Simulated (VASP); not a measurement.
# MnS (Fm-3m) in VASP: single point with PBE+U

Aim: the single point of MnS with PBE+U.

Program: VASP 6.6.1. These are calculated values, not measurements. Logs are shortened: lines on timing, memory, paths and dates and some standing lists are left out, and cuts for length are marked.

## 1. The cell of the first run

It takes space group Fm-3m (No. 225, cubic). Conventional cell: a = 5.209 Å, b = 5.209 Å, c = 5.209 Å, α = 90.00°, β = 90.00°, γ = 90.00°. S (site symmetry m-3m) has 6 Mn at 2.60 Å within 3.4 Å. Within 3.4 Å of Mn (site symmetry m-3m) lie 6 S at 2.60 Å.

## 2. Single point, PBE+U, collinear spin

The input, INCAR:

```
SYSTEM = MnS
PREC     = Accurate       ! precision mode
ENCUT    = 540            ! plane-wave cutoff, eV
EDIFF    = 1E-6           ! SCF threshold, eV
ISMEAR   = -1             ! smearing method
SIGMA    = 0.02           ! smearing width, eV
LREAL    = .FALSE.        ! projectors in reciprocal space
LASPH    = .TRUE.         ! aspherical terms in the spheres
NELM     = 300            ! most SCF steps
ALGO     = All            ! electronic algorithm
ISIF     = 2              ! what is computed and relaxed
LWAVE    = .FALSE.        ! write WAVECAR
LCHARG   = .TRUE.         ! write CHGCAR
ISPIN    = 2              ! spin polarisation
MAGMOM   = 0 0 4.5 0      ! initial moments
LORBIT   = 11             ! projections on sites
LMAXMIX  = 4              ! l up to which the mixer works
LDAU     = .TRUE.         ! DFT+U
LDAUTYPE = 2            
LDAUL    = -1 2           ! shell
LDAUU    = 0 3.9          ! U, eV
LDAUJ    = 0 0          
LDAUPRINT= 1            
GGA      = PE             ! functional
LVHAR    = .TRUE.       
NBANDS   = 31             ! bands
GGA_COMPAT= .FALSE.      
ISEARCH  = 1            
KPAR     = 4
```

The input, KPOINTS:

```
Automatic mesh
0
G
  6 6 6
  0 0 0
```

The input, POSCAR:

```
MnS
1.0
    5.2090000000      2.6045000000      2.6045000000
    2.6045000000      5.2090000000      2.6045000000
    2.6045000000      2.6045000000      5.2090000000
S Mn
2 2
Direct
    0.2500000000      0.2500000000      0.2500000000
    0.7500000000      0.7500000000      0.7500000000
    0.0000000000      0.0000000000      0.0000000000
    0.5000000000      0.5000000000      0.5000000000
```

Potentials or basis: VASP PAW PBE potentials, release 64 (S, Mn_pv).

The run is started by

```console
$ cat potpaw_PBE.64/S/POTCAR potpaw_PBE.64/Mn_pv/POTCAR > POTCAR
$ mpirun -np 4 vasp_std > vasp.out
```

OUTCAR:

```text
SYSTEM = MnS
   PREC = Accurate
   ENCUT = 540
   EDIFF = 1E-6
   ISMEAR = -1
   LREAL = .FALSE.
   LASPH = .TRUE.
   NELM = 300
   ISIF = 2
   ISPIN = 2
   LORBIT = 11
   GGA = PE

 ion  position               nearest neighbor table
   1  0.250  0.250  0.250-   3 2.60   3 2.60   3 2.60   4 2.60   4 2.60   4 2.60
   2  0.750  0.750  0.750-   4 2.60   4 2.60   4 2.60   3 2.60   3 2.60   3 2.60
   3  0.000  0.000  0.000-   2 2.60   2 2.60   2 2.60   1 2.60   1 2.60   1 2.60
   4  0.500  0.500  0.500-   1 2.60   1 2.60   1 2.60   2 2.60   2 2.60   2 2.60

  LATTYP: Found a trigonal (rhomboedric) cell.
 ALAT       =     6.3796960351
 COS(alpha) =     0.8333333333

  Lattice vectors:

 A1 = (   5.2090000000,   2.6045000000,   2.6045000000)
 A2 = (   2.6045000000,   5.2090000000,   2.6045000000)
 A3 = (   2.6045000000,   2.6045000000,   5.2090000000)

Analysis of symmetry for initial positions (statically):
=====================================================================
 Subroutine PRICEL returns following result:

  LATTYP: Found a face centered cubic cell.
 ALAT       =     5.2090000000

  Lattice vectors:

 A1 = (   0.0000000000,  -2.6045000000,   2.6045000000)
 A2 = (  -2.6045000000,  -0.0000000000,   2.6045000000)
 A3 = (  -2.6045000000,  -2.6045000000,   0.0000000000)

   2 primitive cells build up your supercell.

 Routine SETGRP: Setting up the symmetry group for a
 trigonal (rhombohedral) supercell.

 Subroutine GETGRP returns: Found 12 space group operations
 (whereof 12 operations were pure point group operations)
 out of a pool of 12 trial point group operations.

The static configuration has the point symmetry D_3d.

Analysis of symmetry for dynamics (positions and initial velocities):
=====================================================================
 Subroutine PRICEL returns following result:

  LATTYP: Found a face centered cubic cell.
 ALAT       =     5.2090000000

  Lattice vectors:

 A1 = (   0.0000000000,  -2.6045000000,   2.6045000000)
 A2 = (  -2.6045000000,  -0.0000000000,   2.6045000000)
 A3 = (  -2.6045000000,  -2.6045000000,   0.0000000000)

   2 primitive cells build up your supercell.

 Routine SETGRP: Setting up the symmetry group for a
 trigonal (rhombohedral) supercell.

 Subroutine GETGRP returns: Found 12 space group operations
 (whereof 12 operations were pure point group operations)
 out of a pool of 12 trial point group operations.

The dynamic configuration has the point symmetry D_3d.

Analysis of structural, dynamic, and magnetic symmetry:
=====================================================================
 Subroutine PRICEL returns:
 Original cell was already a primitive cell.

 Routine SETGRP: Setting up the symmetry group for a
 trigonal (rhombohedral) supercell.

 Subroutine GETGRP returns: Found 12 space group operations
 (whereof 12 operations were pure point group operations)
 out of a pool of 12 trial point group operations.

The overall configuration has the point symmetry D_3d.

 Subroutine INISYM returns: Found 12 space group operations
 (whereof 12 operations are pure point group operations),
 and found     1 'primitive' translations

----------------------------------------------------------------------------------------

                                     Primitive cell

  volume of cell :      70.6697

  direct lattice vectors                    reciprocal lattice vectors
     5.209000000  2.604500000  2.604500000     0.287963141 -0.095987714 -0.095987714
     2.604500000  5.209000000  2.604500000    -0.095987714  0.287963141 -0.095987714
     2.604500000  2.604500000  5.209000000    -0.095987714 -0.095987714  0.287963141

  length of vectors
     6.379696035  6.379696035  6.379696035     0.318355230  0.318355230  0.318355230

[... 114 lines left out ...]
   LHFCALC =     F    Hartree Fock is set to
   AEXX    =    0.0000 exact exchange contribution
   IVDW    =     0    specifies the selected vdW correction
   LEPSILON=     F    determine dielectric tensor
   LRPA    =     F    only Hartree local field effects (RPA)
 spin polarized calculation
  energy-cutoff  :      540.00
  volume of cell :       70.67
 maximum number of plane-waves:      2031
   NGX = 25   NGY = 25   NGZ = 25

atom =   3  type =  2  l = 2

 onsite density matrix

spin component  1

  0.9343  0.0002  0.0000  0.0002  0.0000
  0.0002  0.9343 -0.0000  0.0002  0.0000
  0.0000 -0.0000  0.9480 -0.0000 -0.0000
  0.0002  0.0002 -0.0000  0.9343 -0.0000
  0.0000  0.0000 -0.0000 -0.0000  0.9480

spin component  2

  0.0151 -0.0005 -0.0006 -0.0005 -0.0000
 -0.0005  0.0151  0.0003 -0.0005 -0.0005
 -0.0006  0.0003  0.0884  0.0003  0.0000
 -0.0005 -0.0005  0.0003  0.0151  0.0005
 -0.0000 -0.0005  0.0000  0.0005  0.0884

 occupancies and eigenvectors

  o =  0.0142  v =  0.0000  0.0000  0.0000  0.0000  0.0000  0.5774  0.5774 -0.0000  0.5774  0.0000      0.0000  0.0000  0.0000  0.0000  0.0000  0.0000  0.0000  0.0000  0.0000  0.0000
  o =  0.0156  v =  0.0000  0.0000  0.0000  0.0000  0.0000  0.1203 -0.7595  0.0014  0.6392 -0.0093      0.0000  0.0000  0.0000  0.0000  0.0000  0.0000  0.0000  0.0000  0.0000  0.0000
  o =  0.0156  v =  0.0000  0.0000  0.0000  0.0000  0.0000 -0.8075  0.2996 -0.0093  0.5080 -0.0014      0.0000  0.0000  0.0000  0.0000  0.0000  0.0000  0.0000  0.0000  0.0000  0.0000
  o =  0.0884  v =  0.0000  0.0000  0.0000  0.0000  0.0000 -0.0001  0.0067  0.0124 -0.0066 -0.9999      0.0000  0.0000  0.0000  0.0000  0.0000  0.0000  0.0000  0.0000  0.0000  0.0000
  o =  0.0884  v =  0.0000  0.0000  0.0000  0.0000  0.0000  0.0076 -0.0037 -0.9999 -0.0039 -0.0124      0.0000  0.0000  0.0000  0.0000  0.0000  0.0000  0.0000  0.0000  0.0000  0.0000
  o =  0.9342  v =  0.1985  0.5866 -0.0000 -0.7851 -0.0002  0.0000  0.0000  0.0000  0.0000  0.0000      0.0000  0.0000  0.0000  0.0000  0.0000  0.0000  0.0000  0.0000  0.0000  0.0000
  o =  0.9342  v =  0.7920 -0.5679 -0.0002 -0.2241  0.0000  0.0000  0.0000  0.0000  0.0000  0.0000      0.0000  0.0000  0.0000  0.0000  0.0000  0.0000  0.0000  0.0000  0.0000  0.0000
  o =  0.9346  v =  0.5774  0.5774  0.0000  0.5774  0.0000  0.0000  0.0000  0.0000  0.0000  0.0000      0.0000  0.0000  0.0000  0.0000  0.0000  0.0000  0.0000  0.0000  0.0000  0.0000
  o =  0.9480  v =  0.0000  0.0001 -0.0000 -0.0001  1.0000  0.0000  0.0000  0.0000  0.0000  0.0000      0.0000  0.0000  0.0000  0.0000  0.0000  0.0000  0.0000  0.0000  0.0000  0.0000
  o =  0.9480  v = -0.0001  0.0001 -1.0000  0.0001 -0.0000  0.0000  0.0000  0.0000  0.0000  0.0000      0.0000  0.0000  0.0000  0.0000  0.0000  0.0000  0.0000  0.0000  0.0000  0.0000

atom =   4  type =  2  l = 2

 onsite density matrix

spin component  1

  0.8297  0.0463  0.2446  0.0463  0.0000
  0.0463  0.8297 -0.1223  0.0463  0.2119
  0.2446 -0.1223  0.2763 -0.1223  0.0000
  0.0463  0.0463 -0.1223  0.8297 -0.2119
  0.0000  0.2119  0.0000 -0.2119  0.2763

spin component  2

  0.3268 -0.1534 -0.3509 -0.1534 -0.0000
 -0.1534  0.3268  0.1755 -0.1534 -0.3039
 -0.3509  0.1755  0.4941  0.1755  0.0000
 -0.1534 -0.1534  0.1755  0.3268  0.3039
 -0.0000 -0.3039  0.0000  0.3039  0.4941

 occupancies and eigenvectors

  o =  0.0200  v =  0.0000  0.0000  0.0000  0.0000  0.0000  0.5774  0.5774  0.0000  0.5774 -0.0000      0.0000  0.0000  0.0000  0.0000  0.0000  0.0000  0.0000  0.0000  0.0000  0.0000
  o =  0.0573  v =  0.0000  0.0000  0.0000  0.0000  0.0000  0.5810 -0.2608  0.7002 -0.3202  0.0413      0.0000  0.0000  0.0000  0.0000  0.0000  0.0000  0.0000  0.0000  0.0000  0.0000
  o =  0.0573  v =  0.0000  0.0000  0.0000  0.0000  0.0000 -0.0343  0.5203 -0.0413 -0.4860  0.7002      0.0000  0.0000  0.0000  0.0000  0.0000  0.0000  0.0000  0.0000  0.0000  0.0000
  o =  0.1374  v = -0.3433  0.1833  0.9065  0.1599 -0.0357  0.0000  0.0000  0.0000  0.0000  0.0000      0.0000  0.0000  0.0000  0.0000  0.0000  0.0000  0.0000  0.0000  0.0000  0.0000
  o =  0.1374  v =  0.0135  0.2905 -0.0357 -0.3040 -0.9065  0.0000  0.0000  0.0000  0.0000  0.0000      0.0000  0.0000  0.0000  0.0000  0.0000  0.0000  0.0000  0.0000  0.0000  0.0000
  o =  0.9170  v =  0.0000  0.0000  0.0000  0.0000  0.0000 -0.5636  0.1938  0.7015  0.3698  0.1264      0.0000  0.0000  0.0000  0.0000  0.0000  0.0000  0.0000  0.0000  0.0000  0.0000
  o =  0.9170  v =  0.0000  0.0000  0.0000  0.0000  0.0000 -0.1016  0.5389  0.1264 -0.4373 -0.7015      0.0000  0.0000  0.0000  0.0000  0.0000  0.0000  0.0000  0.0000  0.0000  0.0000
  o =  0.9223  v = -0.5774 -0.5774 -0.0000 -0.5774 -0.0000  0.0000  0.0000  0.0000  0.0000  0.0000      0.0000  0.0000  0.0000  0.0000  0.0000  0.0000  0.0000  0.0000  0.0000  0.0000
  o =  0.9223  v =  0.7405 -0.3860  0.4206 -0.3544 -0.0104  0.0000  0.0000  0.0000  0.0000  0.0000      0.0000  0.0000  0.0000  0.0000  0.0000  0.0000  0.0000  0.0000  0.0000  0.0000
  o =  0.9223  v = -0.0182 -0.6322 -0.0104  0.6504 -0.4206  0.0000  0.0000  0.0000  0.0000  0.0000      0.0000  0.0000  0.0000  0.0000  0.0000  0.0000  0.0000  0.0000  0.0000  0.0000

 number of electron      38.0000015 magnetization       6.0000010

 Free energy of the ion-electron system (eV)
  ---------------------------------------------------
  ext. energy  EPLUGINS =         0.00000000
  ---------------------------------------------------
  free energy    TOTEN  =       -23.59727996 eV

  energy without entropy =      -23.59727996  energy(sigma->0) =      -23.59727996

 E-fermi :   6.1295     XC(G=0): -10.6245

 val. band max:        5.6765951908   @ k =   0.5000   0.5000   0.5000
 cond. band min:       7.3024101646   @ k =   0.5000   0.5000   0.0000
 fundamental gap:      1.6258149738
 Fermi energy:         6.1294982833

 spin component 1

 k-point     1 :       0.0000    0.0000    0.0000
  band No.  band energies     occupation
      1     -44.3925      1.00000
      2     -44.3924      1.00000
      3     -44.3924      1.00000
      4     -42.4477      1.00000
      5     -42.4476      1.00000
      6     -41.6483      1.00000
[... 1625 lines left out ...]
     30      15.5755      0.00000
     31      15.7250      0.00000

 [... further k-points ...]

------------------------ aborting loop because EDIFF is reached ----------------------------------------

  FORCE on cell =-STRESS in cart. coord.  units (eV):
  Direction    XX          YY          ZZ          XY          YZ          ZX
  --------------------------------------------------------------------------------------
  -------------------------------------------------------------------------------------
  Total       -0.5059804     -0.5059804     -0.5059804     -0.0168469     -0.0168469     -0.0168469
  in kB      -11.4712618    -11.4712618    -11.4712618     -0.3819432     -0.3819432     -0.3819432
  external PRESSURE =     -11.4712618 kB  Pullay stress =       0.0000000 kB

 VOLUME and BASIS-vectors are now :
 -----------------------------------------------------------------------------
  energy-cutoff  :      540.00
  volume of cell :       70.67
      direct lattice vectors                 reciprocal lattice vectors
     5.209000000  2.604500000  2.604500000     0.287963141 -0.095987714 -0.095987714
     2.604500000  5.209000000  2.604500000    -0.095987714  0.287963141 -0.095987714
     2.604500000  2.604500000  5.209000000    -0.095987714 -0.095987714  0.287963141

 POSITION                                       TOTAL-FORCE (eV/Angst)
 -----------------------------------------------------------------------------------
      2.60450      2.60450      2.60450        -0.251390     -0.251390     -0.251390
      7.81350      7.81350      7.81350         0.251390      0.251390      0.251390
      0.00000      0.00000      0.00000         0.000000     -0.000000     -0.000000
      5.20900      5.20900      5.20900         0.000000     -0.000000     -0.000000
 -----------------------------------------------------------------------------------
    total drift:                                0.000000     -0.000000     -0.000000

  FREE ENERGIE OF THE ION-ELECTRON SYSTEM (eV)
  ---------------------------------------------------
  free  energy   TOTEN  =       -23.5972799625 eV

  energy  without entropy=      -23.5972799625  energy(sigma->0) =      -23.59727996

 total charge

# of ion       s       p       d       tot
------------------------------------------
    1        1.320   2.437   0.000   3.757
    2        1.320   2.437   0.000   3.757
    3        0.216   6.164   4.903  11.284
    4        0.207   6.156   4.990  11.353
--------------------------------------------------
tot          3.064  17.194   9.893  30.151

 magnetization (x)

# of ion       s       p       d       tot
------------------------------------------
    1        0.005  -0.002   0.000   0.004
    2        0.005  -0.002   0.000   0.004
    3        0.031   0.022   4.467   4.520
    4        0.026   0.017   1.070   1.112
--------------------------------------------------
tot          0.067   0.035   5.537   5.639
```

Run time: 7.9 min. Hardware: 4 MPI ranks of AMD EPYC 7R13 (Zen 3), shared host; peak memory 0.55 GiB.

What came out:

```
Free energy                                           : -23.5973 eV
Pressure                                              : -1.1 GPa
Band gap on the k mesh                                : 1.63 eV
Net moment                                            : 6.00 μB per cell
Site moments                                          : S +0.00; Mn +4.52, +1.11 μB
Valence electrons inside the program's atomic spheres : S 3.76; Mn 11.28, 11.35
```

Levels at points of the mesh, in eV from the valence-band top:
Spin up:
```tsv
k point	band 20	band 21	band 22	band 23	band 24	band 25
(0.00, 0.00, 0.00)	-0.75	-0.19	-0.19	2.58	2.58	2.89
(0.50, 0.00, 0.00)	-1.47	-1.37	-0.82	2.47	2.52	3.97
(0.50, 0.50, 0.00)	-2.09	-0.91	-0.26	2.01	3.06	3.18
(0.50, 0.50, 0.50)	-0.56	0.00	0.00	2.18	2.18	4.63
```
Spin down:
| k point | band 13 | band 14 | band 15 | band 16 | band 17 | band 18 | band 19 | band 20 |
| --- | --- | --- | --- | --- | --- | --- | --- | --- |
| (0.00, 0.00, 0.00) | -1.25 | -0.71 | -0.71 | -0.71 | 2.27 | 2.27 | 2.49 | 3.28 |
| (0.50, 0.00, 0.00) | -3.01 | -2.17 | -1.16 | -0.18 | 2.47 | 2.84 | 3.10 | 3.51 |
| (0.50, 0.50, 0.00) | -2.25 | -2.24 | -0.84 | -0.21 | 1.63 | 2.93 | 2.94 | 3.57 |
| (0.50, 0.50, 0.50) | -1.56 | -1.56 | -0.87 | -0.87 | 2.66 | 2.93 | 3.12 | 3.12 |

Eigenvalues of the final occupation matrices:
```tsv
site	spin	trace	eigenvalues
site 3 d	1	4.70	0.93 0.93 0.93 0.95 0.95
site 3 d	2	0.22	0.01 0.02 0.02 0.09 0.09
site 4 d	1	3.04	0.14 0.14 0.92 0.92 0.92
site 4 d	2	1.97	0.02 0.06 0.06 0.92 0.92
```

A k mesh can miss the band edges.
